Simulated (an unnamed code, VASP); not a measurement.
## Rb4O in VASP and in the unnamed code

The input INCAR:

```
SYSTEM = Rb4O
PREC = Accurate
ENCUT = 600
EDIFF = 1E-6
ISMEAR = 0
SIGMA = 0.1
LREAL = .FALSE.
LASPH = .TRUE.
NELM = 60
ALGO = Normal
ISIF = 3
LWAVE = .FALSE.
LCHARG = .FALSE.
GGA = PE
IBRION = 2
NSW = 90
EDIFFG = -0.04
```

The input KPOINTS:

```
Automatic mesh
0
G
  4 4 4
  0 0 0
```

POSCAR

```
Rb4O
1.0
   -3.7872047100      3.7872047100      3.3875875800
    3.7872047100     -3.7872047100      3.3875875800
    3.7872047100      3.7872047100     -3.3875875800
Rb O
4 1
Direct
    0.5000000000      0.2344711200      0.7344711200
    0.5000000000      0.7655288800      0.2655288800
    0.2344711200      0.5000000000      0.7344711200
    0.7655288800      0.5000000000      0.2655288800
    0.5000000000      0.5000000000      0.0000000000
```

Input for the unnamed code:

```yaml
crystal:
  lattice:
    - [-3.78720471, 3.78720471, 3.38758758]
    - [3.78720471, -3.78720471, 3.38758758]
    - [3.78720471, 3.78720471, -3.38758758]
  atoms:
    - { symbol: Rb, position: [0.5, 0.23447112, 0.73447112] }
    - { symbol: Rb, position: [0.5, 0.76552888, 0.26552888] }
    - { symbol: Rb, position: [0.23447112, 0.5, 0.73447112] }
    - { symbol: Rb, position: [0.76552888, 0.5, 0.26552888] }
    - { symbol: O, position: [0.5, 0.5, 0.0] }
basis:
  ecutwfc: 420
kpoints:
  mp_grid: { grid: [4, 4, 4] }
hamiltonian:
  xc: pbe
scf:
  occupations: { method: gaussian, width: 0.1 }
  lower_state_search: "off"
output:
  forces: true
  stress: true
  eigenvalues: true
relax:
  adjacent_minimum: "off"
  f_tol: 0.04
  max_steps: 70
  cell: { stress_tol: 0.4 }
```

Alike in both runs: task relaxation of cell and atoms; functional PBE; k mesh 4 × 4 × 4; occupations gaussian, width 0.1 eV; no spin polarisation.

```csv
,VASP,unnamed code
version,VASP 6.6.1,unnamed code
potentials or method,"VASP PAW PBE potentials, release 64 (Rb_sv, O), cutoff 600 eV","scalar-relativistic, plane waves, PAW"
valence electrons in the cell,42,42
```

|  | VASP | unnamed code | unnamed code less VASP |
| --- | --- | --- | --- |
| gap on the k mesh at the Fermi level, each at its own relaxed structure (eV) | none | none | - |
| relaxed volume (Å³/atom) | 70.84 | 73.76 | +2.921 |
| relaxed length of the cell vector where the two differ most in proportion (Å) | 7.825 | 8.018 | +0.1933 |

A gap of «none» marks a metal or a gap that the smearing closes.

Noted on VASP's run: the volume moved by over 15 %.

Time and hardware:

- unnamed code: 149 s of wall time on 1 thread of an Arm Neoverse N1, started by `dft run input.yaml --threads 1 --pin off --max-ram 2560MiB --backend cpu --events-out ev --progress --plain --runs-dir out`.

Each time is that of a single run on a host shared with other jobs, which can slow it. The unnamed code's time covers its whole relaxation, of 14 steps. The unnamed code was a development build.
